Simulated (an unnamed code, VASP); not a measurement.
# As: VASP beside the unnamed code

INCAR

```
SYSTEM = As
ALGO = Normal
EDIFF = 1E-6
ENCUT = 510
GGA = PS
GGA_COMPAT = .FALSE.
ISIF = 2
ISMEAR = 0
LASPH = .TRUE.
LCHARG = .TRUE.
LELF = .TRUE.
LREAL = .FALSE.
LVHAR = .TRUE.
LWAVE = .FALSE.
NBANDS = 22
NELM = 120
PREC = Accurate
SIGMA = 0.15
```

Contents of KPOINTS:

```
k-points
0
G
  18 18 18
  0 0 0
```

The input POSCAR:

```
As
1.0
    1.8515532156      1.0689947475      3.5903431000
   -1.8515532156      1.0689947475      3.5903431000
    0.0000000000     -2.1379894949      3.5903431000
As
2
Direct
    0.2275400000      0.2275400000      0.2275400000
    0.7724600000      0.7724600000      0.7724600000
```

Input for the unnamed code:

```yaml
crystal:
  lattice:
    - [1.8515532156, 1.0689947475, 3.5903431]
    - [-1.8515532156, 1.0689947475, 3.5903431]
    - [0.0, -2.1379894949, 3.5903431]
  atoms:
    - { symbol: As, position: [0.22754, 0.22754, 0.22754] }
    - { symbol: As, position: [0.77246, 0.77246, 0.77246] }
basis:
  ecutwfc: 420
kpoints:
  mp_grid: { grid: [18, 18, 18] }
hamiltonian:
  xc: pbesol
scf:
  occupations: { method: gaussian, width: 0.15 }
output:
  forces: true
  stress: true
  eigenvalues: true
  write_density: true
  write_potential: true
  elf: true
  volumetric_format: npy
```

Change from the starting cell: strain -0.015 along x and y, +0.030 along z, atoms carried along.

Alike in both runs: task single point; functional PBEsol; k mesh 18 × 18 × 18; occupations gaussian, width 0.15 eV; no spin polarisation.

```csv
,VASP,unnamed code
version,VASP 6.6.1,unnamed code
potentials or method,"VASP PAW PBE potentials, release 64 (As_d)","scalar-relativistic, plane waves, PAW"
plane-wave cutoff (eV),510,420
valence electrons in the cell,30,30
```

```tsv
	VASP	unnamed code	unnamed code less VASP
gap on the k mesh at the Fermi level (eV)	none	none	-
pressure (GPa)	1.0	0.8	-0.18
traceless stress, the component that is largest in VASP (GPa)	-1.59	-1.58	+0.008
rms of the force components (eV/Å)	0.049	0.045	-0.0044
```

VASP's potentials were made for PBE, not for PBEsol. Atom by atom the forces differ by 0.004 eV/Å (rms over components). A gap of «none» marks a metal or a gap that the smearing closes.

Run times:

|  | VASP | unnamed code |
| --- | --- | --- |
| wall time | not given | 31 s |
| run on | 1 core | 1 thread |
| processor | Intel Xeon Platinum 8259CL (Skylake/Cascade Lake) | Arm Neoverse V2 |
| launch command | `mpirun -np 1 vasp_std > vasp.out` | `dft run input.yaml --threads 1 --pin off --max-ram 2560MiB --backend cpu --events-out ev --progress --plain --runs-dir out` |

Each time is that of a single run on a shared host, so it is rough. A time includes anything else that the run computed. The unnamed code was a development build.
